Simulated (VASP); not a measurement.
Input of a VASP 6.6.1 run:

Contents of INCAR:

```
SYSTEM = FeC2S2N2
PREC = Accurate
ENCUT = 520
EDIFF = 1E-8
ISMEAR = -1
SIGMA = 0.05
LREAL = .False.
LASPH = .True.
NELM = 150
ALGO = Normal
ISIF = 2
LWAVE = .False.
LCHARG = .False.
ISPIN = 2
MAGMOM = 4 0 0 0 0 0 0
LORBIT = 11
LMAXMIX = 4
GGA = PE
LEFG = .True.
NBANDS = 32
KPAR = 4
```

KPOINTS

```
regular mesh
0
Gamma
  9 9 6
  0 0 0
```

The input POSCAR:

```
FeC2S2N2
1.0
    5.3150000000     -1.8710000000      0.0000000000
    5.3150000000      1.8710000000      0.0000000000
   -1.6003500000      0.0000000000      5.9567700000
Fe C S N
1 2 2 2
Direct
    0.0000000000      0.0000000000      0.0000000000
    0.7586100000      0.7586100000      0.2220000000
    0.2413900000      0.2413900000      0.7780000000
    0.6103000000      0.6103000000      0.2668000000
    0.3897000000      0.3897000000      0.7332000000
    0.8596300000      0.8596300000      0.1765800000
    0.1403700000      0.1403700000      0.8234200000
```

Potentials or basis: VASP PAW PBE potentials, release 64 (Fe, C, S, N).

Launch:

```console
$ cat potpaw_PBE.64/Fe/POTCAR potpaw_PBE.64/C/POTCAR potpaw_PBE.64/S/POTCAR potpaw_PBE.64/N/POTCAR > POTCAR
$ mpirun -np 4 vasp_std > vasp.out
```

Question: Estimate the pressure.

Answer: -1.0 GPa.

Question: Predict the site moments.

Answer: Fe +3.44; C +0.00; S +0.10; N +0.06 μB.

Forces on the atoms (eV/Å):
```
Fe   0.000  0.000  0.000
C   -0.844  0.000 -0.054
C    0.844  0.000  0.054
S    0.884  0.000 -0.028
S   -0.884  0.000  0.028
N    0.417  0.000 -0.188
N   -0.417  0.000  0.188
```

Caveat: without QUAD_EFG the Cq values of the log hold for a quadrupole moment of 1 mb, not for the nuclei; a cell with one magnetic atom can't hold antiferromagnetic order, which such compounds often take.

Time and hardware: the VASP run behind this (7 atoms in its input) took 7.7 min of wall time on 4 MPI ranks of Intel Xeon 6975P-C (Granite Rapids). The host was shared, so the time is rough.
